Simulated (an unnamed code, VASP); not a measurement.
## AlBAs2 in VASP and in the unnamed code

The input POSCAR:

```
AlBAs2
1.0
    3.6974923786      0.0000000000      0.0000000000
    0.0000000000      3.6974923786      0.0000000000
    0.0000000000      0.0000000000      5.3793086864
B As Al
1 2 1
Direct
    0.0000000000      0.0000000000      0.0000000000
    0.0000000000      0.5000000000      0.2134179963
    0.5000000000      0.0000000000      0.7865820037
    0.5000000000      0.5000000000      0.5000000000
```

File INCAR.step1:

```
SYSTEM = AlBAs2
  PREC = Accurate
  ENCUT = 520
  ISMEAR = 0
  SIGMA = 0.01
  LREAL = .False.
  LASPH = .True.
  NELM = 100
  NBANDS = 16
  GGA = PE
  ALGO = Normal
  EDIFF = 1E-4
  LWAVE = .True.
  LCHARG = .False.
```

File INCAR.step2:

```
SYSTEM = AlBAs2
  PREC = Accurate
  ENCUT = 520
  EDIFF = 1E-6
  ISMEAR = 0
  SIGMA = 0.01
  LREAL = .False.
  LASPH = .True.
  NELM = 100
  ALGO = Normal
  ISIF = 2
  LWAVE = .False.
  LCHARG = .False.
  METAGGA = R2SCAN
  LMIXTAU = .True.
  NBANDS = 16
  ISTART = 1
```

Contents of KPOINTS:

```
regular mesh
0
Gamma
  8 8 6
  0 0 0
```

Input for the unnamed code:

```yaml
crystal:
  lattice:
    - [3.6974923786, 0.0, 0.0]
    - [0.0, 3.6974923786, 0.0]
    - [0.0, 0.0, 5.3793086864]
  atoms:
    - { symbol: B, position: [0.0, 0.0, 0.0] }
    - { symbol: As, position: [0.0, 0.5, 0.2134179963] }
    - { symbol: Al, position: [0.5, 0.5, 0.5] }
    - { symbol: As, position: [0.5, 0.0, 0.7865820037] }
kpoints:
  mp_grid: { grid: [8, 8, 6] }
  band_path:
    path:
      - [0.0, 0.0, 0.0]
      - [0.0, 0.5, 0.0]
      - [0.5, 0.5, 0.0]
      - [0.0, 0.0, 0.5]
      - [0.0, 0.5, 0.5]
      - [0.5, 0.5, 0.5]
    npoints: 1
hamiltonian:
  xc: r2scan
scf:
  occupations: { method: fixed }
  n_extra_bands: 5
output:
  forces: true
  stress: true
  eigenvalues: true
  write_density: true
  write_potential: true
  elf: true
  volumetric_format: npy
```

Change from the starting cell: epitaxial_xy strain +1.0%.

Alike in both runs: task single point; functional r2SCAN; k mesh 8 × 8 × 6; no spin polarisation.

|  | VASP | unnamed code |
| --- | --- | --- |
| version | VASP 6.6.1 | unnamed code |
| potentials or method | VASP PAW PBE potentials, release 64 (B, As, Al) | plane waves, PAW |
| plane-wave cutoff (eV) | 520 | 500 |
| occupations | gaussian, width 0.01 eV | fixed |
| valence electrons in the cell | 16 | 36 |

```tsv
	VASP	unnamed code	unnamed code less VASP
gap on the k mesh at the Fermi level (eV)	0.96	0.96	-0.001
pressure (GPa)	-1.2	-1.2	+0.01
rms of the force components (eV/Å)	0.008	0.001	-0.0075
```

VASP's potentials were made for PBE, not for r2SCAN. VASP's potentials hold 16 valence electrons a cell and the unnamed code's 36, so a difference there can come from the potentials and not from the codes.

Time and hardware:

|  | VASP | unnamed code |
| --- | --- | --- |
| wall time | not given | 3.5 s |
| run on | 1 core | 4 threads |
| processor | Intel Xeon Platinum 8488C (Sapphire Rapids) | not recorded |
| launch command | `mpirun -np 1 vasp_std > vasp.out` | `dft run input.yaml --threads 4 --pin off --max-ram 3686MiB --backend cpu --events-out ev --progress --plain --runs-dir out` |

Each time is that of a single run on a shared host, so it is rough. A time includes anything else that the run computed. The unnamed code was a development build. These times show the scale of the cost.
